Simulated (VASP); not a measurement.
# CaZnBr4 (Cmmm) in VASP: further runs

The runs below take CaZnBr4 through relaxation of cell and atoms, relaxation of shape and atoms at fixed volume, with PBE.

Program: VASP 6.6.1. These are calculated values, not measurements. Logs are shortened: lines on timing, memory, paths and dates and some standing lists are left out, and cuts for length are marked.

### Step 1. The cell of the first run

Symmetry: Cmmm, No. 65, orthorhombic system. Conventional cell: a = 9.378 Å, b = 9.410 Å, c = 4.098 Å, α = 90.00°, β = 90.00°, γ = 90.00°. Ca (site symmetry mmm) has 6 Br at 2.86 to 2.98 Å within 3.8 Å. Zn (site symmetry mmm) has 6 Br at 2.68 to 2.69 Å within 3.5 Å. Br (site symmetry m2m) has 2 Zn at 2.68 Å and 1 Ca at 2.98 Å and 1 Br at 3.46 Å within 3.5 Å. Br (site symmetry 2mm) has 1 Zn at 2.69 Å and 2 Ca at 2.86 Å within 3.5 Å.

The cell was generated, and may not be a known phase.

### Step 2. Relaxation of cell and atoms, PBE

The input, INCAR:

```
PREC     = Accurate       # precision mode
ENCUT    = 500            # plane-wave cutoff, eV
EDIFF    = 1E-7           # SCF threshold, eV
ISMEAR   = 0              # smearing method
SIGMA    = 0.02           # smearing width, eV
LREAL    = F              # projectors in reciprocal space
LASPH    = T              # aspherical terms in the spheres
NELM     = 120            # most SCF steps
ALGO     = Normal         # electronic algorithm
ISIF     = 3              # what is computed and relaxed
LWAVE    = F              # write WAVECAR
LCHARG   = F              # write CHGCAR
GGA      = PE             # functional
IBRION   = 2              # ionic algorithm
NSW      = 100            # ionic steps
EDIFFG   = -0.01          # ionic threshold
GGA_COMPAT= F            
NELMIN   = 4
```

The input, KPOINTS:

```
Automatic mesh
0
Gamma
  4 4 8
```

The input, POSCAR:

```
CaZnBr4
1.0
    4.6891175671     -4.7051769654      0.0000000000
    4.6891175671      4.7051769654      0.0000000000
    0.0000000000      0.0000000000      4.0977186154
Ca Zn Br
1 1 4
Direct
    0.5000000000      0.5000000000      0.5000000000
    0.0000000000      0.0000000000      0.0000000000
    0.8162112472      0.1837887528      0.5000000000
    0.2868989480      0.2868989480      0.0000000000
    0.7131010520      0.7131010520      0.0000000000
    0.1837887528      0.8162112472      0.5000000000
```

Potentials or basis: VASP PAW PBE potentials, release 64 (Ca_sv, Zn, Br).

Command:

```console
cat potpaw_PBE.64/Ca_sv/POTCAR potpaw_PBE.64/Zn/POTCAR potpaw_PBE.64/Br/POTCAR > POTCAR
mpirun -np 1 vasp_std > vasp.out
```

OUTCAR:

```text
PREC = Accurate
   ENCUT = 500
   EDIFF = 1E-7
   ISMEAR = 0
   LREAL = F
   LASPH = T
   NELM = 120
   ISIF = 3
   GGA = PE
   IBRION = 2
   NSW = 100
   EDIFFG = -0.01
   NELMIN = 4

 ion  position               nearest neighbor table
   1  0.500  0.500  0.500-   4 2.86   5 2.86   4 2.86   5 2.86   3 2.98   6 2.98
   2  0.000  0.000  0.000-   3 2.68   6 2.68   3 2.68   6 2.68   5 2.69   4 2.69
   3  0.816  0.184  0.500-   2 2.68   2 2.68   1 2.98
   4  0.287  0.287  0.000-   2 2.69   1 2.86   1 2.86
   5  0.713  0.713  0.000-   2 2.69   1 2.86   1 2.86
   6  0.184  0.816  0.500-   2 2.68   2 2.68   1 2.98

  LATTYP: Found a base centered orthorhombic cell.
 ALAT       =     9.3782351342
 B/A-ratio  =     1.0034248231
 C/A-ratio  =     0.4369392062

  Lattice vectors:

 A1 = (   4.6891175671,  -4.7051769654,   0.0000000000)
 A2 = (   4.6891175671,   4.7051769654,   0.0000000000)
 A3 = (   0.0000000000,   0.0000000000,   4.0977186154)

Analysis of symmetry for initial positions (statically):
=====================================================================
 Subroutine PRICEL returns:
 Original cell was already a primitive cell.

 Routine SETGRP: Setting up the symmetry group for a
 base centered orthorhombic supercell.

 Subroutine GETGRP returns: Found  8 space group operations
 (whereof  8 operations were pure point group operations)
 out of a pool of  8 trial point group operations.

The static configuration has the point symmetry D_2h.

Analysis of symmetry for dynamics (positions and initial velocities):
=====================================================================
 Subroutine PRICEL returns:
 Original cell was already a primitive cell.

 Routine SETGRP: Setting up the symmetry group for a
 base centered orthorhombic supercell.

 Subroutine GETGRP returns: Found  8 space group operations
 (whereof  8 operations were pure point group operations)
 out of a pool of  8 trial point group operations.

The dynamic configuration has the point symmetry D_2h.

 Subroutine INISYM returns: Found  8 space group operations
 (whereof  8 operations are pure point group operations),
 and found     1 'primitive' translations

----------------------------------------------------------------------------------------

                                     Primitive cell

  volume of cell :     180.8170

  direct lattice vectors                    reciprocal lattice vectors
     4.689117567 -4.705176965  0.000000000     0.106629871 -0.106265929  0.000000000
     4.689117567  4.705176965  0.000000000     0.106629871  0.106265929  0.000000000
     0.000000000  0.000000000  4.097718615     0.000000000  0.000000000  0.244038231

  length of vectors
     6.642779075  6.642779075  4.097718615     0.150540283  0.150540283  0.244038231

  position of ions in fractional coordinates (direct lattice)
     0.500000000  0.500000000  0.500000000
     0.000000000  0.000000000  0.000000000
     0.816211247  0.183788753  0.500000000
     0.286898948  0.286898948  0.000000000
     0.713101052  0.713101052  0.000000000
     0.183788753  0.816211247  0.500000000

  ion indices of the primitive-cell ions
   primitive index   ion index
                 1           1
                 2           2
                 3           3
                 4           4
                 5           5
                 6           6

----------------------------------------------------------------------------------------

 KPOINTS: Automatic mesh

Automatic generation of k-mesh.
 Grid dimensions read from file:
 generate k-points for:    4    4    8

 Generating k-lattice:

  Cartesian coordinates                     Fractional coordinates (reciprocal lattice)
     0.026657468 -0.026566482  0.000000000     0.250000000  0.000000000  0.000000000
     0.026657468  0.026566482  0.000000000     0.000000000  0.250000000  0.000000000
     0.000000000  0.000000000  0.030504779     0.000000000  0.000000000  0.125000000

  Length of vectors
     0.037635071  0.037635071  0.030504779

  Shift w.r.t. Gamma in fractional coordinates (k-lattice)
     0.000000000  0.000000000  0.000000000

 Subroutine IBZKPT returns following result:
 ===========================================

 Found     35 irreducible k-points:

 Following reciprocal coordinates:
            Coordinates               Weight
  0.000000  0.000000  0.000000      1.000000
  0.250000 -0.000000  0.000000      4.000000
  0.500000 -0.000000  0.000000      2.000000
  0.250000  0.250000  0.000000      2.000000
  0.500000  0.250000  0.000000      4.000000
 -0.250000  0.250000  0.000000      2.000000
[... 16 lines left out ...]
  0.250000 -0.000000  0.375000      8.000000
  0.500000 -0.000000  0.375000      4.000000
 [... further k-points ...]
   k-points           NKPTS =     35   k-points in BZ     NKDIM =     35   number of bands    NBANDS=     30
   number of dos      NEDOS =    301   number of ions     NIONS =      6
   total plane-waves  NPLWV =  69120
   dimension x,y,z NGX =    48 NGY =   48 NGZ =   30
   dimension x,y,z NGXF=    96 NGYF=   96 NGZF=   60
   ions per type =               1   1   4
   NGX,Y,Z   is equivalent  to a cutoff of  12.01, 12.01, 12.17 a.u.
   NGXF,Y,Z  is equivalent  to a cutoff of  24.03, 24.03, 24.34 a.u.
 SYSTEM =  unknown system
   PREC   = accura    normal or accurate (medium, high low for compatibility)
   ISTART =      0    job   : 0-new  1-cont  2-samecut
   ICHARG =      2    charge: 1-file 2-atom 10-const
   ISPIN  =      1    spin polarized calculation?
   LNONCOLLINEAR =      F non collinear calculations
   LSORBIT =      F    spin-orbit coupling
   LASPH  =      T    aspherical Exc in radial PAW
   ENCUT  =  500.0 eV  36.75 Ry    6.06 a.u.  12.11 12.11  7.47*2*pi/ulx,y,z
   NELM   =    120;   NELMIN=  4; NELMDL= -5     # of ELM steps
   EDIFF  = 0.1E-06   stopping-criterion for ELM
   LREAL  =      F    real-space projection
   EDIFFG = -.1E-01   stopping-criterion for IOM
   NSW    =    100    number of steps for IOM
   IBRION =      2    ionic relax: 0-MD 1-quasi-New 2-CG
   NFREE  =      1    steps in history (QN), initial steepest desc. (CG)
   ISIF   =      3    stress and relaxation
   ISYM   =      2    0-nonsym 1-usesym 2-fastsym
   POTIM  = 0.5000    time-step for ionic-motion
   TEBEG  =    0.0;   TEEND  =   0.0 temperature during run
   PSTRESS=    0.0 pullay stress
   NELECT =      50.0000    total number of electrons
   NUPDOWN=      -1.0000    fix difference up-down
   EMIN   =  10.00;   EMAX   =-10.00  energy-range for DOS
   EFERMI =   0.00;   METHOD = LEGACY
   ISMEAR =     0;   SIGMA  =   0.02  broadening in eV -4-tet -1-fermi 0-gaus
   EFERMI_NEDOS =   21; number of points for ismear=-14 and -15
   IALGO  =     38    algorithm
   IMIX   =      4    mixing-type and parameters
     AMIX     =   0.40;   BMIX     =  1.00
     AMIX_MAG =   1.60;   BMIX_MAG =  1.00
  volume/ion in A,a.u.               =      30.14       203.37
  Fermi-wavevector in a.u.,A,eV,Ry     =   1.066560  2.015505 15.477297  1.137549
  Thomas-Fermi vector in A             =   2.202148
   LORBIT       =      0    0 simple, 1 ext, 2 COOP (PROOUT), +10 PAW based schemes
   GGA     = PE    functional components
   LHFCALC =     F    Hartree Fock is set to
   AEXX    =    0.0000 exact exchange contribution
   IVDW    =     0    specifies the selected vdW correction
   LEPSILON=     F    determine dielectric tensor
   LRPA    =     F    only Hartree local field effects (RPA)
 conjugate gradient relaxation of ions
 non-spin polarized calculation
 Gauss-broadening in eV      SIGMA  =   0.02
  energy-cutoff  :      500.00
  volume of cell :      180.82
 maximum number of plane-waves:      4620
   NGX = 25   NGY = 25   NGZ = 15

--------------------------------------- Ionic step        1  -------------------------------------------

 number of electron      49.9999959 magnetization

 Free energy of the ion-electron system (eV)
  ---------------------------------------------------
  ext. energy  EPLUGINS =         0.00000000
  ---------------------------------------------------
  free energy    TOTEN  =       -17.77880437 eV

  energy without entropy =      -17.77880437  energy(sigma->0) =      -17.77880437

------------------------ aborting loop because EDIFF is reached ----------------------------------------

  FORCE on cell =-STRESS in cart. coord.  units (eV):
  Direction    XX          YY          ZZ          XY          YZ          ZX
  --------------------------------------------------------------------------------------
  -------------------------------------------------------------------------------------
  Total        0.0154987     -0.0107916     -0.2764702      0.0000000      0.0000000      0.0000000
  in kB        0.1373306     -0.0956219     -2.4497387      0.0000000      0.0000000      0.0000000
  external PRESSURE =      -0.8026766 kB  Pullay stress =       0.0000000 kB
[... 105 lines left out ...]
  energy  without entropy=      -17.7796625017  energy(sigma->0) =      -17.77966250

--------------------------------------- Ionic step        4  -------------------------------------------

 number of electron      49.9999963 magnetization

 E-fermi :   0.0030     XC(G=0):  -8.2412

 val. band max:       -0.1052302026   @ k =   0.0000   0.0000   0.0000
 cond. band min:       1.9756234105   @ k =   0.0000   0.0000   0.0000
 fundamental gap:      2.0808536132
 Fermi energy:         0.0029833617

 k-point     1 :       0.0000    0.0000    0.0000
  band No.  band energies     occupation
      1     -39.5812      2.00000
      2     -20.6136      2.00000
      3     -20.6008      2.00000
      4     -20.5995      2.00000
      5     -13.9763      2.00000
      6     -13.3973      2.00000
[... 860 lines left out ...]
  energy  without entropy=      -17.7807372556  energy(sigma->0) =      -17.78073726

--------------------------------------- Ionic step        6  -------------------------------------------

 number of electron      49.9999968 magnetization

 Free energy of the ion-electron system (eV)
  ---------------------------------------------------
  ext. energy  EPLUGINS =         0.00000000
  ---------------------------------------------------
  free energy    TOTEN  =       -17.78076927 eV

  energy without entropy =      -17.78076927  energy(sigma->0) =      -17.78076927

 E-fermi :  -0.0394     XC(G=0):  -8.2193

 val. band max:       -0.1455340053   @ k =   0.0000   0.0000   0.0000
 cond. band min:       1.9428558999   @ k =   0.0000   0.0000   0.0000
 fundamental gap:      2.0883899051
 Fermi energy:        -0.0393961323

 k-point     1 :       0.0000    0.0000    0.0000
  band No.  band energies     occupation
      1     -39.6166      2.00000
      2     -20.6505      2.00000
      3     -20.6335      2.00000
      4     -20.6322      2.00000
      5     -14.0061      2.00000
      6     -13.4468      2.00000
[... 816 lines left out ...]
  FREE ENERGIE OF THE ION-ELECTRON SYSTEM (eV)
  ---------------------------------------------------
  free  energy   TOTEN  =       -17.7807692744 eV

  energy  without entropy=      -17.7807692744  energy(sigma->0) =      -17.78076927

 reached required accuracy - stopping structural energy minimisation
```

It took 4.6 min on 1 thread of Intel Xeon 6975P-C (Granite Rapids), shared host; peak memory 0.38 GiB.

What came out:

```yaml
Free_energy: -17.7808 eV
Relaxed_volume: 30.17 Å³/atom
Relaxed_cell: a = 6.678 Å, b = 6.678 Å, c = 4.059 Å, α = 90.00°, β = 90.00°, γ = 89.93°
Space_group_after_relaxing_to_0.1_Å: Cmmm (No. 65)
Energy_gained_by_relaxing: 0.3 meV/atom
Ionic_steps: 6
Pressure_after_relaxing: 0.0 GPa
Largest_force_after_relaxing: 0.008 eV/Å
Band_gap_on_the_k_mesh: 2.09 eV
```

Forces on the atoms (eV/Å):
```
Ca   0.000  0.000  0.000
Zn   0.000  0.000  0.000
Br   0.000 -0.003  0.000
Br   0.008  0.000  0.000
Br  -0.008  0.000  0.000
Br   0.000  0.003  0.000
```

The path:
```
step  energy change (eV)  largest force (eV/Å)  pressure (GPa)  volume (Å³)
   1              0.0000                0.0360           -0.08       180.82
   2             -0.0006                0.0237            0.01       180.42
   3             -0.0009                0.0116            0.12       179.94
   4             -0.0013                0.0112            0.10       180.19
   5             -0.0019                0.0108            0.02       180.91
   6             -0.0020                0.0084            0.00       181.03
```

Final structure:
```cif
data_structure
_symmetry_space_group_name_H-M 'P 1'
_symmetry_Int_Tables_number 1
_cell_length_a 6.6782
_cell_length_b 6.6782
_cell_length_c 4.0590
_cell_angle_alpha 90.000
_cell_angle_beta 90.000
_cell_angle_gamma 89.927
_cell_volume 181.03
loop_
_atom_site_label
_atom_site_type_symbol
_atom_site_fract_x
_atom_site_fract_y
_atom_site_fract_z
_atom_site_occupancy
Ca1 Ca 0.50000 0.50000 0.50000 1
Zn1 Zn 0.00000 0.00000 0.00000 1
Br1 Br 0.81729 0.18271 0.50000 1
Br2 Br 0.28778 0.28778 0.00000 1
Br3 Br 0.71222 0.71222 0.00000 1
Br4 Br 0.18271 0.81729 0.50000 1
```

A k mesh can miss the band edges.

[end of part 1 of 2]
